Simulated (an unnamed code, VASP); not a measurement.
# One calculation of MgRe3, two programs

The input INCAR:

```
  PREC = Accurate
  ENCUT = 520
  EDIFF = 1E-6
  ISMEAR = -1
  SIGMA = 0.1
  LREAL = F
  LASPH = T
  NELM = 100
  ALGO = Normal
  ISIF = 2
  LWAVE = F
  LCHARG = T
  GGA = PE
  LELF = T
  LVHAR = T
  NBANDS = 20
```

File KPOINTS:

```
Automatic mesh
0
Gamma
  10 10 10
```

The input POSCAR:

```
MgRe3
1.0
    0.0000000000      3.1768206000      3.1145300000
    3.1768206000      0.0000000000      3.1145300000
    3.1768206000      3.1768206000      0.0000000000
Mg Re
1 3
Direct
    0.0000000000      0.0000000000      0.0000000000
    0.2500000000      0.2500000000      0.2500000000
    0.5000000000      0.5000000000      0.5000000000
    0.7500000000      0.7500000000      0.7500000000
```

Input for the unnamed code:

```yaml
crystal:
  lattice:
    - [0.0, 3.1768205999999997, 3.11453]
    - [3.1768205999999997, 0.0, 3.11453]
    - [3.1768205999999997, 3.1768205999999997, 0.0]
  atoms:
    - { symbol: Mg, position: [0.0, 0.0, 0.0] }
    - { symbol: Re, position: [0.25, 0.25, 0.25] }
    - { symbol: Re, position: [0.5, 0.5, 0.5] }
    - { symbol: Re, position: [0.75, 0.75, 0.75] }
basis:
  ecutwfc: 520.0
kpoints:
  mp_grid:
    grid: [10, 10, 10]
scf:
  occupations:
    method: fermi_dirac
    width: 0.1
output:
  stress: true
```

Alike in both runs: task single point; functional PBE; k mesh 10 × 10 × 10; occupations fermi-dirac, width 0.1 eV; no spin polarisation.

|  | VASP | unnamed code |
| --- | --- | --- |
| version | VASP 6.6.1 | unnamed code |
| potentials or method | VASP PAW PBE potentials, release 64 (Mg, Re), cutoff 520 eV | plane waves, PAW |
| valence electrons in the cell | 23 | 55 |

```tsv
	VASP	unnamed code	unnamed code less VASP
pressure (GPa)	-10.4	-9.7	+0.65
traceless stress, the component that is largest in VASP (GPa)	1.50	1.52	+0.014
```

VASP's potentials hold 23 valence electrons a cell and the unnamed code's 55, so a difference there can come from the potentials and not from the codes.

Neither program's run includes spin-orbit coupling.
